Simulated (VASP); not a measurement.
# KCl (I4/mmm) in VASP: single point with HSE06

Aim: the single point of KCl with HSE06.

Everything below comes from runs of VASP 6.6.1. Logs are shortened: lines on timing, memory, paths and dates and some standing lists are left out, and cuts for length are marked.

### 1 The cell of the first run

It takes space group I4/mmm (No. 139, tetragonal). Conventional cell: a = 4.455 Å, b = 4.455 Å, c = 6.407 Å, α = 90.00°, β = 90.00°, γ = 90.00°. Within 4.1 Å of K (site symmetry 4/mmm) lie 6 Cl at 3.15 to 3.20 Å. Cl (site symmetry 4/mmm) has 6 K at 3.15 to 3.20 Å within 4.1 Å.

### 2 Single point, HSE06

The input, POSCAR:

```
KCl
1.0
    4.4546893863      0.0000000000      0.0000000000
    0.0000000000      4.4546893863      0.0000000000
    0.0000000000      0.0000000000      6.4073034424
K Cl
2 2
Direct
    0.0000000000      0.0000000000      0.0000000000
    0.5000000000      0.5000000000      0.5000000000
    0.5000000000      0.5000000000      0.0000000000
    0.0000000000      0.0000000000      0.5000000000
```

The input, INCAR.step1:

```
SYSTEM = KCl
PREC     = Accurate       ! precision mode
ENCUT    = 400            ! plane-wave cutoff, eV
EDIFF    = 1E-5           ! SCF threshold, eV
ISMEAR   = 0              ! smearing method
SIGMA    = 0.01           ! smearing width, eV
LREAL    = .False.        ! projectors in reciprocal space
LASPH    = .True.         ! aspherical terms in the spheres
NELM     = 120            ! most SCF steps
ALGO     = Normal         ! electronic algorithm
ISIF     = 2              ! what is computed and relaxed
LWAVE    = .True.         ! write WAVECAR
NBANDS   = 24             ! bands
GGA      = PE             ! functional
GGA_COMPAT= .False.
```

The input, INCAR.step2:

```
SYSTEM = KCl
PREC     = Accurate       ! precision mode
ENCUT    = 400            ! plane-wave cutoff, eV
EDIFF    = 1E-6           ! SCF threshold, eV
ISMEAR   = 0              ! smearing method
SIGMA    = 0.01           ! smearing width, eV
LREAL    = .False.        ! projectors in reciprocal space
LASPH    = .True.         ! aspherical terms in the spheres
NELM     = 120            ! most SCF steps
ALGO     = Normal         ! electronic algorithm
ISIF     = 2              ! what is computed and relaxed
LWAVE    = .False.        ! write WAVECAR
LCHARG   = .True.         ! write CHGCAR
GGA      = PE             ! functional
LHFCALC  = .True.         ! exact exchange
HFSCREEN = 0.2079         ! screening, 1/A
PRECFOCK = Normal       
LELF     = .True.         ! ELF
LVHAR    = .True.       
NBANDS   = 24             ! bands
ISTART   = 1            
GGA_COMPAT= .False.
```

The input, KPOINTS:

```
Automatic mesh
0
Gamma
  4 4 4
  0 0 0
```

Potentials or basis: VASP PAW PBE potentials, release 64 (K_sv, Cl).

Run with:

```bash
$ cat potpaw_PBE.64/K_sv/POTCAR potpaw_PBE.64/Cl/POTCAR > POTCAR
$ cp INCAR.step1 INCAR
$ mpirun -np 1 vasp_std > vasp.out
$ cp INCAR.step2 INCAR
$ mpirun -np 1 vasp_std > vasp.out
```

OUTCAR:

```text
SYSTEM = KCl
   PREC = Accurate
   ENCUT = 400
   EDIFF = 1E-6
   ISMEAR = 0
   LREAL = .False.
   LASPH = .True.
   NELM = 120
   ISIF = 2
   GGA = PE
   LHFCALC = .True.
   HFSCREEN = 0.2079
   PRECFOCK = Normal
   ISTART = 1

 ion  position               nearest neighbor table
   1  0.000  0.000  0.000-   3 3.15   3 3.15   3 3.15   3 3.15   4 3.20   4 3.20
   2  0.500  0.500  0.500-   4 3.15   4 3.15   4 3.15   4 3.15   3 3.20   3 3.20
   3  0.500  0.500  0.000-   1 3.15   1 3.15   1 3.15   1 3.15   2 3.20   2 3.20
   4  0.000  0.000  0.500-   2 3.15   2 3.15   2 3.15   2 3.15   1 3.20   1 3.20

  LATTYP: Found a simple tetragonal cell.
 ALAT       =     4.4546893863
 C/A-ratio  =     1.4383277681

  Lattice vectors:

 A1 = (   4.4546893863,   0.0000000000,   0.0000000000)
 A2 = (   0.0000000000,   4.4546893863,   0.0000000000)
 A3 = (   0.0000000000,   0.0000000000,   6.4073034424)

Analysis of symmetry for initial positions (statically):
=====================================================================
 Subroutine PRICEL returns following result:

  LATTYP: Found a body centered tetragonal cell.
 ALAT       =     4.4546893863
 C/A-ratio  =     1.4383277681

  Lattice vectors:

 A1 = (   2.2273446932,  -2.2273446932,  -3.2036517212)
 A2 = (  -2.2273446932,   2.2273446932,  -3.2036517212)
 A3 = (   2.2273446932,   2.2273446931,   3.2036517212)

   2 primitive cells build up your supercell.

 Routine SETGRP: Setting up the symmetry group for a
 simple tetragonal supercell.

 Subroutine GETGRP returns: Found 16 space group operations
 (whereof 16 operations were pure point group operations)
 out of a pool of 16 trial point group operations.

The static configuration has the point symmetry D_4h.

Analysis of symmetry for dynamics (positions and initial velocities):
=====================================================================
 Subroutine PRICEL returns following result:

  LATTYP: Found a body centered tetragonal cell.
 ALAT       =     4.4546893863
 C/A-ratio  =     1.4383277681

  Lattice vectors:

 A1 = (   2.2273446932,  -2.2273446932,  -3.2036517212)
 A2 = (  -2.2273446932,   2.2273446932,  -3.2036517212)
 A3 = (   2.2273446932,   2.2273446931,   3.2036517212)

   2 primitive cells build up your supercell.

 Routine SETGRP: Setting up the symmetry group for a
 simple tetragonal supercell.

 Subroutine GETGRP returns: Found 16 space group operations
 (whereof 16 operations were pure point group operations)
 out of a pool of 16 trial point group operations.

The dynamic configuration has the point symmetry D_4h.

 Subroutine INISYM returns: Found 16 space group operations
 (whereof 16 operations are pure point group operations),
 and found     2 'primitive' translations

----------------------------------------------------------------------------------------

                                     Primitive cell

  volume of cell :      63.5741

  direct lattice vectors                    reciprocal lattice vectors
     2.227344693 -2.227344693 -3.203651721     0.224482543  0.000000000 -0.156071897
    -2.227344693  2.227344693 -3.203651721    -0.000000000  0.224482543 -0.156071897
     2.227344693  2.227344693  3.203651721     0.224482543  0.224482543  0.000000000

  length of vectors
     4.492829077  4.492829077  4.492829077     0.273406015  0.273406015  0.317466256

  position of ions in fractional coordinates (direct lattice)
     0.000000000  0.000000000  0.000000000
     0.500000000  0.500000000  0.000000000

  ion indices of the primitive-cell ions
   primitive index   ion index
                 1           1
                 2           4

----------------------------------------------------------------------------------------

 KPOINTS: Automatic mesh

Automatic generation of k-mesh.
 Grid dimensions read from file:
 generate k-points for:    4    4    4

 Generating k-lattice:

  Cartesian coordinates                     Fractional coordinates (reciprocal lattice)
     0.056120636  0.000000000  0.000000000     0.250000000  0.000000000  0.000000000
     0.000000000  0.056120636  0.000000000     0.000000000  0.250000000  0.000000000
     0.000000000  0.000000000  0.039017974     0.000000000  0.000000000  0.250000000

  Length of vectors
     0.056120636  0.056120636  0.039017974

  Shift w.r.t. Gamma in fractional coordinates (k-lattice)
     0.000000000  0.000000000  0.000000000

 Subroutine IBZKPT returns following result:
 ===========================================

 Found     18 irreducible k-points:

 Following reciprocal coordinates:
            Coordinates               Weight
  0.000000  0.000000  0.000000      1.000000
  0.250000  0.000000  0.000000      4.000000
  0.500000  0.000000  0.000000      2.000000
  0.250000  0.250000  0.000000      4.000000
  0.500000  0.250000  0.000000      4.000000
  0.500000  0.500000  0.000000      1.000000
[... 10 lines left out ...]
  0.500000  0.250000  0.500000      4.000000
  0.500000  0.500000  0.500000      1.000000
   k-points           NKPTS =     18   k-points in BZ     NKDIM =     64   number of bands    NBANDS=     24
   number of dos      NEDOS =    301   number of ions     NIONS =      4
   total plane-waves  NPLWV =  37800
   dimension x,y,z NGX =    30 NGY =   30 NGZ =   42
   dimension x,y,z NGXF=    60 NGYF=   60 NGZF=   84
   ions per type =               2   2
   NGX,Y,Z   is equivalent  to a cutoff of  11.20, 11.20, 10.90 a.u.
   NGXF,Y,Z  is equivalent  to a cutoff of  22.39, 22.39, 21.79 a.u.
 SYSTEM =  KCl
   PREC   = accura    normal or accurate (medium, high low for compatibility)
   ISTART =      1    job   : 0-new  1-cont  2-samecut
   ICHARG =      0    charge: 1-file 2-atom 10-const
   ISPIN  =      1    spin polarized calculation?
   LNONCOLLINEAR =      F non collinear calculations
   LSORBIT =      F    spin-orbit coupling
   LASPH  =      T    aspherical Exc in radial PAW
   ENCUT  =  400.0 eV  29.40 Ry    5.42 a.u.   7.26  7.26 10.45*2*pi/ulx,y,z
   NELM   =    120;   NELMIN=  2; NELMDL=  0     # of ELM steps
   EDIFF  = 0.1E-05   stopping-criterion for ELM
   LREAL  =      F    real-space projection
   EDIFFG = 0.1E-04   stopping-criterion for IOM
   NSW    =      0    number of steps for IOM
   IBRION =     -1    ionic relax: 0-MD 1-quasi-New 2-CG
   NFREE  =      0    steps in history (QN), initial steepest desc. (CG)
   ISIF   =      2    stress and relaxation
   ISYM   =      3    0-nonsym 1-usesym 2-fastsym
   POTIM  = 0.5000    time-step for ionic-motion
   TEBEG  =    0.0;   TEEND  =   0.0 temperature during run
   PSTRESS=    0.0 pullay stress
   NELECT =      32.0000    total number of electrons
   NUPDOWN=      -1.0000    fix difference up-down
   EMIN   =  10.00;   EMAX   =-10.00  energy-range for DOS
   EFERMI =   0.00;   METHOD = LEGACY
   ISMEAR =     0;   SIGMA  =   0.01  broadening in eV -4-tet -1-fermi 0-gaus
   EFERMI_NEDOS =   21; number of points for ismear=-14 and -15
   IALGO  =     38    algorithm
   IMIX   =      1    mixing-type and parameters
     AMIX     =   0.40;   BMIX     =  1.00
     AMIX_MAG =   1.60;   BMIX_MAG =  1.00
  volume/ion in A,a.u.               =      31.79       214.51
  Fermi-wavevector in a.u.,A,eV,Ry     =   1.033605  1.953231 14.535650  1.068340
  Thomas-Fermi vector in A             =   2.167860
   LORBIT       =      0    0 simple, 1 ext, 2 COOP (PROOUT), +10 PAW based schemes
   GGA     = PE    functional components
   LHFCALC =     T    Hartree Fock is set to
   PRECFOCK=normal    Normal, Fast or Accurate (Low or Medium for compatibility)
   ENCUT4O =  -1.0   cutoff for four orbital integrals eV
   NKREDX  =     1    reduce k-point grid by
   NKREDY  =     1    reduce k-point grid by
   NKREDZ  =     1    reduce k-point grid by
   AEXX    =    0.2500 exact exchange contribution
   HFSCREEN=    0.2079 screening length (either q_TF or 0.3 A-1)
   HFSCREENC=   0.2079 screening length for correlation (either q_TF or 0.3 A-1)
   ENCUTFOCK=  -1.0 apply spherical cutoff to Coloumb kernel
   IVDW    =     0    specifies the selected vdW correction
   LEPSILON=     F    determine dielectric tensor
   LRPA    =     F    only Hartree local field effects (RPA)
 non-spin polarized calculation
 Gauss-broadening in eV      SIGMA  =   0.01
  energy-cutoff  :      400.00
  volume of cell :      127.15
 maximum number of plane-waves:      2333
 NGX is ok and might be reduce to    30

 number of electron      32.0000003 magnetization

 Free energy of the ion-electron system (eV)
  ---------------------------------------------------
  ext. energy  EPLUGINS =         0.00000000
  ---------------------------------------------------
  free energy    TOTEN  =       -15.73325683 eV

  energy without entropy =      -15.73325683  energy(sigma->0) =      -15.73325683

 E-fermi :  -2.8423     XC(G=0):  -6.2427

 val. band max:       -2.9046111505   @ k =   0.0000   0.0000   0.0000
 cond. band min:       3.5127478974   @ k =   0.0000   0.0000   0.0000
 fundamental gap:      6.4173590479
 Fermi energy:        -2.8422903411

 k-point     1 :       0.0000    0.0000    0.0000
  band No.  band energies     occupation
      1     -32.2194      2.00000
      2     -32.2071      2.00000
      3     -16.1480      2.00000
      4     -16.0446      2.00000
      5     -14.4599      2.00000
      6     -14.3772      2.00000
[... 16 lines left out ...]
     23       7.9451      0.00000
     24       8.0326      0.00000

 k-point     2 :       0.2500    0.0000    0.0000
  band No.  band energies     occupation
      1     -32.2157      2.00000
      2     -32.2070      2.00000
      3     -16.2041      2.00000
      4     -16.1349      2.00000
      5     -14.4363      2.00000
      6     -14.3593      2.00000
[... 16 lines left out ...]
     23       7.7959      0.00000
     24       8.3676      0.00000
[... 403 lines left out ...]
     23       8.8924      0.00000
     24       8.8924      0.00000

 k-point    18 :       0.5000    0.5000    0.5000
  band No.  band energies     occupation
      1     -32.2062      2.00000
      2     -32.2062      2.00000
      3     -16.1102      2.00000
      4     -16.1102      2.00000
      5     -14.4235      2.00000
      6     -14.4235      2.00000
[... 16 lines left out ...]
     23       8.5924      0.00000
     24       8.5924      0.00000

------------------------ aborting loop because EDIFF is reached ----------------------------------------

  FORCE on cell =-STRESS in cart. coord.  units (eV):
  Direction    XX          YY          ZZ          XY          YZ          ZX
  --------------------------------------------------------------------------------------
  -------------------------------------------------------------------------------------
  Total        0.2548447      0.2548447     -0.1868127      0.0000000      0.0000000     -0.0000000
  in kB        3.2112639      3.2112639     -2.3540020      0.0000000      0.0000000     -0.0000000
  external PRESSURE =       1.3561753 kB  Pullay stress =       0.0000000 kB

 VOLUME and BASIS-vectors are now :
 -----------------------------------------------------------------------------
  energy-cutoff  :      400.00
  volume of cell :      127.15
      direct lattice vectors                 reciprocal lattice vectors
     4.454689386  0.000000000  0.000000000     0.224482543  0.000000000  0.000000000
     0.000000000  4.454689386  0.000000000     0.000000000  0.224482543  0.000000000
     0.000000000  0.000000000  6.407303442     0.000000000  0.000000000  0.156071897

 POSITION                                       TOTAL-FORCE (eV/Angst)
 -----------------------------------------------------------------------------------
      0.00000      0.00000      0.00000         0.000000      0.000000      0.000000
      2.22734      2.22734      3.20365         0.000000      0.000000      0.000000
      2.22734      2.22734      0.00000         0.000000      0.000000      0.000000
      0.00000      0.00000      3.20365         0.000000      0.000000      0.000000
 -----------------------------------------------------------------------------------
    total drift:                                0.000000     -0.000000      0.000001

  FREE ENERGIE OF THE ION-ELECTRON SYSTEM (eV)
  ---------------------------------------------------
  free  energy   TOTEN  =       -15.7332568273 eV

  energy  without entropy=      -15.7332568273  energy(sigma->0) =      -15.73325683
```

It took 80 min on 1 thread of Intel Xeon 8259CL, shared host; peak memory 0.33 GiB.

What came out:

```yaml
Free_energy: -15.7333 eV
Pressure: 0.1 GPa
Band_gap_on_the_k_mesh: 6.42 eV
```

Caveat: the PAW data sets were made with another functional, which shifts forces and pressure a little. A k mesh can miss the band edges.
